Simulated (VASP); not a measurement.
# NbSbO (P4/nmm) in VASP: a series of runs

NbSbO is run at these levels: PBE; tasks: single point, relaxation of cell and atoms.

Program: VASP 6.6.1. These are calculated values, not measurements. Logs are shortened: lines on timing, memory, paths and dates and some standing lists are left out, and cuts for length are marked.

### Step 1. The cell of the first run

It takes space group P4/nmm (No. 129, tetragonal). The conventional cell has a = 4.122 Å, b = 4.122 Å, c = 6.599 Å, α = 90.00°, β = 90.00°, γ = 90.00°. Within 2.8 Å of Nb (site symmetry -4m2) lie 4 O at 2.12 Å. Sb (site symmetry 4mm) has 6 O at 2.86 to 3.74 Å and 4 Nb at 3.13 Å and 4 Sb at 3.47 Å within 3.8 Å. Within 2.9 Å of O (site symmetry 4mm) lie 4 Nb at 2.12 Å and 1 Sb at 2.86 Å.

The cell was built from a structure type or drawn by symmetry, and may not be a known phase.

### Step 2. Single point, PBE

Contents of INCAR:

```
PREC     = Accurate       # precision mode
ENCUT    = 520            # plane-wave cutoff, eV
EDIFF    = 1E-6           # SCF threshold, eV
ISMEAR   = 0              # smearing method
SIGMA    = 0.1            # smearing width, eV
LREAL    = F              # projectors in reciprocal space
LASPH    = T              # aspherical terms in the spheres
NELM     = 60             # most SCF steps
ALGO     = Normal         # electronic algorithm
ISIF     = 2              # what is computed and relaxed
LWAVE    = F              # write WAVECAR
LCHARG   = F              # write CHGCAR
GGA      = PE             # functional
NBANDS   = 33             # bands
```

Contents of KPOINTS:

```
regular mesh
0
Gamma
  6 6 2
```

Contents of POSCAR:

```
NbSbO
1.0
    4.1215378160      0.0000000000      0.0000000000
    0.0000000000      4.1215378160      0.0000000000
    0.0000000000      0.0000000000      6.5994436496
Nb Sb O
2 2 2
Direct
    0.0000000000      0.0000000000      0.0000000000
    0.5000000000      0.5000000000      0.0000000000
    0.0000000000      0.5000000000      0.6431363549
    0.5000000000      0.0000000000      0.3568636451
    0.0000000000      0.5000000000      0.0760472198
    0.5000000000      0.0000000000      0.9239527802
```

Potentials or basis: VASP PAW PBE potentials, release 64 (Nb_sv, Sb, O).

Launch:

```
$ cat potpaw_PBE.64/Nb_sv/POTCAR potpaw_PBE.64/Sb/POTCAR potpaw_PBE.64/O/POTCAR > POTCAR
$ mpirun -np 1 vasp_std > vasp.out
```

OUTCAR:

```text
PREC = Accurate
   ENCUT = 520
   EDIFF = 1E-6
   ISMEAR = 0
   LREAL = F
   LASPH = T
   NELM = 60
   ISIF = 2
   GGA = PE

 ion  position               nearest neighbor table
   1  0.000  0.000  0.000-   5 2.12   6 2.12   5 2.12   6 2.12   2 2.91   2 2.91   2 2.91   2 2.91
                             3 3.13   4 3.13   3 3.13   4 3.13
   2  0.500  0.500  0.000-   5 2.12   6 2.12   6 2.12   5 2.12   1 2.91   1 2.91   1 2.91   1 2.91
                             3 3.13   3 3.13   4 3.13   4 3.13
   3  0.000  0.500  0.643-   5 2.86   2 3.13   1 3.13   1 3.13   2 3.13   4 3.47   4 3.47   4 3.47
                             4 3.47
   4  0.500  0.000  0.357-   6 2.86   2 3.13   1 3.13   2 3.13   1 3.13   3 3.47   3 3.47   3 3.47
                             3 3.47
   5  0.000  0.500  0.076-   1 2.12   2 2.12   1 2.12   2 2.12   3 2.86
   6  0.500  0.000  0.924-   1 2.12   2 2.12   2 2.12   1 2.12   4 2.86

  LATTYP: Found a simple tetragonal cell.
 ALAT       =     4.1215378160
 C/A-ratio  =     1.6012090497

  Lattice vectors:

 A1 = (   4.1215378160,   0.0000000000,   0.0000000000)
 A2 = (   0.0000000000,   4.1215378160,   0.0000000000)
 A3 = (   0.0000000000,   0.0000000000,   6.5994436496)

Analysis of symmetry for initial positions (statically):
=====================================================================
 Subroutine PRICEL returns:
 Original cell was already a primitive cell.

 Routine SETGRP: Setting up the symmetry group for a
 simple tetragonal supercell.

 Subroutine GETGRP returns: Found 16 space group operations
 (whereof  8 operations were pure point group operations)
 out of a pool of 16 trial point group operations.

The static configuration has the point symmetry D_2d.
 The point group associated with its full space group is D_4h.

Analysis of symmetry for dynamics (positions and initial velocities):
=====================================================================
 Subroutine PRICEL returns:
 Original cell was already a primitive cell.

 Routine SETGRP: Setting up the symmetry group for a
 simple tetragonal supercell.

 Subroutine GETGRP returns: Found 16 space group operations
 (whereof  8 operations were pure point group operations)
 out of a pool of 16 trial point group operations.

The dynamic configuration has the point symmetry D_2d.
 The point group associated with its full space group is D_4h.

 Subroutine INISYM returns: Found 16 space group operations
 (whereof  8 operations are pure point group operations),
 and found     1 'primitive' translations

[... 99 lines left out ...]
   EDIFFG = 0.1E-04   stopping-criterion for IOM
   NSW    =      0    number of steps for IOM
   IBRION =     -1    ionic relax: 0-MD 1-quasi-New 2-CG
   NFREE  =      0    steps in history (QN), initial steepest desc. (CG)
   ISIF   =      2    stress and relaxation
   ISYM   =      2    0-nonsym 1-usesym 2-fastsym
   POTIM  = 0.5000    time-step for ionic-motion
   TEBEG  =    0.0;   TEEND  =   0.0 temperature during run
   PSTRESS=    0.0 pullay stress
   NELECT =      48.0000    total number of electrons
   NUPDOWN=      -1.0000    fix difference up-down
   EMIN   =  10.00;   EMAX   =-10.00  energy-range for DOS
   EFERMI =   0.00;   METHOD = LEGACY
   ISMEAR =     0;   SIGMA  =   0.10  broadening in eV -4-tet -1-fermi 0-gaus
   EFERMI_NEDOS =   21; number of points for ismear=-14 and -15
   IALGO  =     38    algorithm
   IMIX   =      4    mixing-type and parameters
     AMIX     =   0.40;   BMIX     =  1.00
     AMIX_MAG =   1.60;   BMIX_MAG =  1.00
  volume/ion in A,a.u.               =      18.68       126.09
  Fermi-wavevector in a.u.,A,eV,Ry     =   1.233900  2.331733 20.714993  1.522509
  Thomas-Fermi vector in A             =   2.368612
   LORBIT       =      0    0 simple, 1 ext, 2 COOP (PROOUT), +10 PAW based schemes
   GGA     = PE    functional components
   LHFCALC =     F    Hartree Fock is set to
   AEXX    =    0.0000 exact exchange contribution
   IVDW    =     0    specifies the selected vdW correction
   LEPSILON=     F    determine dielectric tensor
   LRPA    =     F    only Hartree local field effects (RPA)
 non-spin polarized calculation
 Gauss-broadening in eV      SIGMA  =   0.10
  energy-cutoff  :      520.00
  volume of cell :      112.11
 maximum number of plane-waves:      3040
 NGX is ok and might be reduce to    32
   NGX = 15   NGY = 15   NGZ = 25

 number of electron      48.0000013 magnetization

 Free energy of the ion-electron system (eV)
  ---------------------------------------------------
  ext. energy  EPLUGINS =         0.00000000
  ---------------------------------------------------
  free energy    TOTEN  =       -44.41774248 eV

  energy without entropy =      -44.40728986  energy(sigma->0) =      -44.41251617

 E-fermi :   8.2674     XC(G=0): -10.7300

 val. band max:        8.2063739132   @ k =   0.3333   0.1667   0.5000
 cond. band min:       8.2765871720   @ k =   0.3333   0.3333   0.0000
 fundamental gap:      0.0702132589
 Fermi energy:         8.2673896294

 k-point     1 :       0.0000    0.0000    0.0000
  band No.  band energies     occupation
      1     -47.9502      2.00000
      2     -47.7641      2.00000
      3     -24.4165      2.00000
      4     -24.4165      2.00000
      5     -23.9394      2.00000
      6     -23.7218      2.00000
[... 709 lines left out ...]
     32      12.0193      0.00000
     33      12.2232      0.00000

------------------------ aborting loop because EDIFF is reached ----------------------------------------

  FORCE on cell =-STRESS in cart. coord.  units (eV):
  Direction    XX          YY          ZZ          XY          YZ          ZX
  --------------------------------------------------------------------------------------
  -------------------------------------------------------------------------------------
  Total       -0.2146005     -0.2146005     -0.2172543      0.0000000      0.0000000      0.0000000
  in kB       -3.0670119     -3.0670119     -3.1049391      0.0000000      0.0000000      0.0000000
  external PRESSURE =      -3.0796543 kB  Pullay stress =       0.0000000 kB

 VOLUME and BASIS-vectors are now :
 -----------------------------------------------------------------------------
  energy-cutoff  :      520.00
  volume of cell :      112.11
      direct lattice vectors                 reciprocal lattice vectors
     4.121537816  0.000000000  0.000000000     0.242627884  0.000000000  0.000000000
     0.000000000  4.121537816  0.000000000     0.000000000  0.242627884  0.000000000
     0.000000000  0.000000000  6.599443650     0.000000000  0.000000000  0.151527925

 POSITION                                       TOTAL-FORCE (eV/Angst)
 -----------------------------------------------------------------------------------
      0.00000      0.00000      0.00000         0.000000      0.000000     -0.000000
      2.06077      2.06077      0.00000        -0.000000     -0.000000     -0.000000
      0.00000      2.06077      4.24434         0.000000      0.000000     -0.004707
      2.06077      0.00000      2.35510         0.000000     -0.000000      0.004707
      0.00000      2.06077      0.50187         0.000000     -0.000000     -0.037695
      2.06077      0.00000      6.09757         0.000000     -0.000000      0.037695
 -----------------------------------------------------------------------------------
    total drift:                                0.000000     -0.000000     -0.000000

  FREE ENERGIE OF THE ION-ELECTRON SYSTEM (eV)
  ---------------------------------------------------
  free  energy   TOTEN  =       -44.4177424752 eV

  energy  without entropy=      -44.4072898621  energy(sigma->0) =      -44.41251617
```

It took 47 s on 1 thread of AMD EPYC 9R45 (Zen 5), shared host; peak memory 0.22 GiB.

Results:

```
Free energy            : -44.4177 eV
Pressure               : -0.3 GPa
Largest force          : 0.038 eV/Å
Band gap on the k mesh : zero (bands 24 and 25 overlap by 0.69 eV)
```

Forces in eV/Å, atoms in the order of the input:
```
Nb   0.000  0.000  0.000
Nb   0.000  0.000  0.000
Sb   0.000  0.000 -0.005
Sb   0.000  0.000  0.005
O    0.000  0.000 -0.038
O    0.000  0.000  0.038
```

Caveat: the k points lie up to 0.48 Å⁻¹ apart, too coarse for converged energies and pressures of a metal; spin-orbit coupling is left out, which moves the levels of the heavy elements.

### Step 3. Relaxation of cell and atoms, PBE

This run uses another cell than the first one, of 16.03 Å³/atom.

Contents of INCAR:

```
SYSTEM = NbSbO
PREC = Accurate ; ENCUT = 600
EDIFF = 1E-6 ; ISMEAR = 0
SIGMA = 0.1 ; LREAL = .False.
LASPH = .True. ; NELM = 60
ALGO = Normal ; ISIF = 3
LWAVE = .False. ; LCHARG = .False.
GGA = PE ; IBRION = 2
NSW = 90 ; EDIFFG = -0.04
```

Contents of KPOINTS:

```
regular mesh
0
Gamma
  6 6 2
  0 0 0
```

Contents of POSCAR:

```
NbSbO
1.0
    3.4747394300      0.0000000000      0.0000000000
    0.0000000000      3.4747394300      0.0000000000
    0.0000000000      0.0000000000      7.9641405100
Nb Sb O
2 2 2
Direct
    0.0000000000      0.0000000000      0.0000000000
    0.5000000000      0.5000000000      0.0000000000
    0.0000000000      0.5000000000      0.6150000100
    0.5000000000      0.0000000000      0.3849999900
    0.0000000000      0.5000000000      0.2590000000
    0.5000000000      0.0000000000      0.7410000000
```

Potentials or basis: VASP PAW PBE potentials, release 64 (Nb_sv, Sb, O).

Launch:

```
$ cat potpaw_PBE.64/Nb_sv/POTCAR potpaw_PBE.64/Sb/POTCAR potpaw_PBE.64/O/POTCAR > POTCAR
$ mpirun -np 1 vasp_std > vasp.out
```

Run time: 18 min. Hardware: 1 thread of AMD EPYC 9R45 (Zen 5), shared host; peak memory 0.24 GiB.

Results (log left out):

- Free energy: -44.3921 eV
- Relaxed volume: 18.61 Å³/atom
- Relaxed cell: a = 4.116 Å, b = 4.116 Å, c = 6.593 Å, α = 90.00°, β = 90.00°, γ = 90.00°
- Space group after relaxing (to 0.1 Å): P4/nmm (No. 129)
- Pressure after relaxing: -0.1 GPa
- Largest force after relaxing: 0.023 eV/Å
- Band gap on the k mesh: zero (bands 24 and 25 overlap by 0.69 eV)

Forces on the atoms (eV/Å):
```
Nb   0.000  0.000  0.000
Nb   0.000  0.000  0.000
Sb   0.000  0.000 -0.023
Sb   0.000  0.000  0.023
O    0.000  0.000 -0.013
O    0.000  0.000  0.013
```

Final structure:
```
Nb Sb O
1.0
     4.11578    0.00000    0.00000
     0.00000    4.11578    0.00000
     0.00000    0.00000    6.59286
Nb Sb O
2 2 2
Direct
  0.00000 0.00000 0.00000
  0.50000 0.50000 0.00000
  0.00000 0.50000 0.64300
  0.50000 0.00000 0.35700
  0.00000 0.50000 0.07606
  0.50000 0.00000 0.92394
```

Levels at points of the mesh, in eV from the Fermi level:
```
           k point  band 20  band 21  band 22  band 23  band 24  band 25  band 26  band 27  band 28
(0.00, 0.00, 0.00)    -2.45    -0.88    -0.88    -0.86    -0.86     0.21     1.17     1.77     2.14
(0.50, 0.00, 0.00)    -1.88    -1.61    -1.61    -0.91    -0.91     1.10     1.10     1.38     1.38
(0.50, 0.50, 0.00)    -3.74    -0.82    -0.82    -0.64    -0.64     1.18     1.18     1.50     1.50
(0.00, 0.00, 0.50)    -1.56    -1.56    -0.68    -0.54     0.37     0.49     0.49     1.48     1.48
(0.50, 0.00, 0.50)    -3.49    -1.65    -1.65     0.14     0.14     1.06     1.06     1.40     1.40
(0.50, 0.50, 0.50)    -3.36    -2.00    -2.00    -1.50    -1.50     1.46     1.46     1.50     1.50
```

Caveat: the k points lie up to 0.48 Å⁻¹ apart in the final cell, too coarse for converged energies and pressures of a metal; the volume moved by over 15 % at a fixed basis, so the end points are rough; spin-orbit coupling is left out, which moves the levels of the heavy elements.

### Step 4. Relaxation of cell and atoms, PBE

Contents of INCAR:

```
SYSTEM = NbSbO
PREC = Accurate
ENCUT = 600
EDIFF = 1E-6
ISMEAR = 0
SIGMA = 0.1
LREAL = .FALSE.
LASPH = .TRUE.
NELM = 80
ALGO = Normal
ISIF = 3
LWAVE = .FALSE.
LCHARG = .FALSE.
GGA = PE
IBRION = 2
NSW = 90
EDIFFG = -0.04
```

Contents of KPOINTS:

```
Automatic mesh
0
G
  4 4 4
  0 0 0
```

Contents of POSCAR:

```
NbSbO
1.0
    4.1215378160      0.0000000000      0.0000000000
    0.0000000000      4.1215378160      0.0000000000
    0.0000000000      0.0000000000      6.5994436496
Nb Sb O
2 2 2
Direct
    0.0000000000      0.0000000000      0.0000000000
    0.5000000000      0.5000000000      0.0000000000
    0.0000000000      0.5000000000      0.6431363549
    0.5000000000      0.0000000000      0.3568636451
    0.0000000000      0.5000000000      0.0760472198
    0.5000000000      0.0000000000      0.9239527802
```

Potentials or basis: VASP PAW PBE potentials, release 64 (Nb_sv, Sb, O).

Launch:

```
$ cat potpaw_PBE.64/Nb_sv/POTCAR potpaw_PBE.64/Sb/POTCAR potpaw_PBE.64/O/POTCAR > POTCAR
$ mpirun -np 1 vasp_std > vasp.out
```

OUTCAR:

```text
SYSTEM = NbSbO
   PREC = Accurate
   ENCUT = 600
   EDIFF = 1E-6
   ISMEAR = 0
   LREAL = .FALSE.
   LASPH = .TRUE.
   NELM = 80
   ISIF = 3
   GGA = PE
   IBRION = 2
   NSW = 90
   EDIFFG = -0.04

 ion  position               nearest neighbor table
   1  0.000  0.000  0.000-   5 2.12   6 2.12   5 2.12   6 2.12   2 2.91   2 2.91   2 2.91   2 2.91
                             3 3.13   4 3.13   3 3.13   4 3.13
   2  0.500  0.500  0.000-   5 2.12   6 2.12   6 2.12   5 2.12   1 2.91   1 2.91   1 2.91   1 2.91
                             3 3.13   3 3.13   4 3.13   4 3.13
   3  0.000  0.500  0.643-   5 2.86   2 3.13   1 3.13   1 3.13   2 3.13   4 3.47   4 3.47   4 3.47
                             4 3.47
   4  0.500  0.000  0.357-   6 2.86   2 3.13   1 3.13   2 3.13   1 3.13   3 3.47   3 3.47   3 3.47
                             3 3.47
   5  0.000  0.500  0.076-   1 2.12   2 2.12   1 2.12   2 2.12   3 2.86
   6  0.500  0.000  0.924-   1 2.12   2 2.12   2 2.12   1 2.12   4 2.86

  LATTYP: Found a simple tetragonal cell.
 ALAT       =     4.1215378160
 C/A-ratio  =     1.6012090497

  Lattice vectors:

 A1 = (   4.1215378160,   0.0000000000,   0.0000000000)
 A2 = (   0.0000000000,   4.1215378160,   0.0000000000)
 A3 = (   0.0000000000,   0.0000000000,   6.5994436496)

Analysis of symmetry for initial positions (statically):
=====================================================================
 Subroutine PRICEL returns:
 Original cell was already a primitive cell.

[... 167 lines left out ...]

 Free energy of the ion-electron system (eV)
  ---------------------------------------------------
  ext. energy  EPLUGINS =         0.00000000
  ---------------------------------------------------
  free energy    TOTEN  =       -44.35107433 eV

  energy without entropy =      -44.33397926  energy(sigma->0) =      -44.34252680

------------------------ aborting loop because EDIFF is reached ----------------------------------------

  FORCE on cell =-STRESS in cart. coord.  units (eV):
  Direction    XX          YY          ZZ          XY          YZ          ZX
  --------------------------------------------------------------------------------------
  -------------------------------------------------------------------------------------
  Total        0.1981793      0.1981793     -0.9621579      0.0000000      0.0000000      0.0000000
  in kB        2.8323244      2.8323244    -13.7508977      0.0000000      0.0000000      0.0000000
  external PRESSURE =      -2.6954163 kB  Pullay stress =       0.0000000 kB
[... 187 lines left out ...]
--------------------------------------- Ionic step        6  -------------------------------------------

 number of electron      47.9999995 magnetization

 Free energy of the ion-electron system (eV)
  ---------------------------------------------------
  ext. energy  EPLUGINS =         0.00000000
  ---------------------------------------------------
  free energy    TOTEN  =       -44.36573145 eV

  energy without entropy =      -44.35000216  energy(sigma->0) =      -44.35786681

 E-fermi :   8.1805     XC(G=0): -10.7320

 val. band max:        8.1261129872   @ k =   0.2500   0.2500   0.5000
 cond. band min:       8.2337295863   @ k =   0.2500   0.2500   0.0000
 fundamental gap:      0.1076165991
 Fermi energy:         8.1805068401

 k-point     1 :       0.0000    0.0000    0.0000
  band No.  band energies     occupation
      1     -47.8817      2.00000
      2     -47.7044      2.00000
      3     -24.3490      2.00000
      4     -24.3490      2.00000
      5     -23.8533      2.00000
      6     -23.6453      2.00000
[... 580 lines left out ...]
  FREE ENERGIE OF THE ION-ELECTRON SYSTEM (eV)
  ---------------------------------------------------
  free  energy   TOTEN  =       -44.3657314474 eV

  energy  without entropy=      -44.3500021629  energy(sigma->0) =      -44.35786681

 reached required accuracy - stopping structural energy minimisation
```

CONTCAR:

```text
NbSbO
   1.00000000000000
     4.1401617484700246    0.0000000000000000    0.0000000000000000
     0.0000000000000000    4.1401617484700246    0.0000000000000000
    -0.0000000000000000    0.0000000000000000    6.5269677271774187
  Nb              Sb              O
     2     2     2
Direct
     0.0000000000000000    1.0000000000000000    1.0000000000000000
     0.5000000000000000    0.5000000000000000    1.0000000000000000
     0.0000000000000000    0.5000000000000000    0.6465194975314265
     0.5000000000000000    1.0000000000000000    0.3534805024685736
     0.0000000000000000    0.5000000000000000    0.0732403006546967
     0.5000000000000000    0.0000000000000000    0.9267596993453033

  0.00000000E+00  0.00000000E+00  0.00000000E+00
  0.00000000E+00  0.00000000E+00  0.00000000E+00
  0.00000000E+00  0.00000000E+00  0.00000000E+00
  0.00000000E+00  0.00000000E+00  0.00000000E+00
  0.00000000E+00  0.00000000E+00  0.00000000E+00
  0.00000000E+00  0.00000000E+00  0.00000000E+00
```

Wall time 3.4 min (1 thread of AMD EPYC 9R45 (Zen 5), shared host); peak memory 0.27 GiB.

What came out:

```
Free energy                           : -44.3657 eV
Relaxed volume                        : 18.65 Å³/atom
Relaxed cell                          : a = 4.140 Å, b = 4.140 Å, c = 6.527 Å, α = 90.00°, β = 90.00°, γ = 90.00°
Space group after relaxing (to 0.1 Å) : P4/nmm (No. 129)
Energy gained by relaxing             : 2.4 meV/atom
Ionic steps                           : 6
Pressure after relaxing               : 0.0 GPa
Largest force after relaxing          : 0.036 eV/Å
Band gap on the k mesh                : zero (bands 24 and 25 overlap by 0.54 eV)
```

Forces on the atoms (eV/Å):
```
Nb   0.000  0.000  0.000
Nb   0.000  0.000  0.000
Sb   0.000  0.000  0.036
Sb   0.000  0.000 -0.036
O    0.000  0.000 -0.031
O    0.000  0.000  0.031
```

Step by step:
| step | energy change (eV) | largest force (eV/Å) | pressure (GPa) | volume (Å³) |
| --- | --- | --- | --- | --- |
| 1 | 0.0000 | 0.2181 | -0.27 | 112.11 |
| 2 | -0.0109 | 0.1060 | 0.20 | 111.59 |
| 3 | -0.0130 | 0.0369 | 0.54 | 111.25 |
| 4 | -0.0127 | 0.0600 | -0.62 | 112.26 |
| 5 | -0.0139 | 0.0485 | -0.02 | 111.72 |
| 6 | -0.0147 | 0.0358 | 0.02 | 111.88 |

Final structure:
```
Nb Sb O
1.0
     4.14016    0.00000    0.00000
     0.00000    4.14016    0.00000
     0.00000    0.00000    6.52697
Nb Sb O
2 2 2
Cartesian
  0.0000 4.1402 6.5270
  2.0701 2.0701 6.5270
  0.0000 2.0701 4.2198
  2.0701 4.1402 2.3072
  0.0000 2.0701 0.4780
  2.0701 0.0000 6.0489
```

Caveat: the k points lie up to 0.38 Å⁻¹ apart in the final cell, too coarse for converged energies and pressures of a metal; spin-orbit coupling is left out, which moves the levels of the heavy elements.

(Continued in part 2 of 2.)
